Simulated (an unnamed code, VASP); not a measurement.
## Pb in VASP and in the unnamed code

```
CELL_PARAMETERS angstrom
0.00000 2.43755 2.43755
2.43755 0.00000 2.43755
2.43755 2.43755 0.00000
ATOMIC_POSITIONS crystal
Pb 0.00000 0.00000 0.00000
```

Alike in both runs: task single point; functional LDA; k mesh 4 × 4 × 4; occupations fermi-dirac, width 0.1 eV; no spin polarisation.

|  | VASP | unnamed code |
| --- | --- | --- |
| version | VASP 6.6.1 | unnamed code |
| potentials or method | VASP PAW LDA potentials, release 64 (Pb_d), cutoff 520 eV | plane waves (420 eV) with PAW, scalar-relativistic |
| valence electrons in the cell | 14 | 14 |

The unnamed code gave:

* pressure (GPa): -0.2

Q: Which values does VASP return?

A: Pressure (GPa): -0.1.

LDA's correlation is that of Perdew and Zunger in VASP and of Perdew and Wang (1992) in the unnamed code.

The k mesh is coarse, so the values compare programs but aren't converged. Spin-orbit coupling is off throughout.

Cost of the runs:

- unnamed code: 0.48 s of wall time on 2 threads of an Arm Neoverse N1, started by `dft run input.yaml --threads 2 --pin off --max-ram 5120MiB --backend cpu --events-out ev --progress --plain --runs-dir out`.

Each time is that of a single run on a host shared with other jobs, which can slow it. A time includes anything else that the run computed. The unnamed code was a development build.
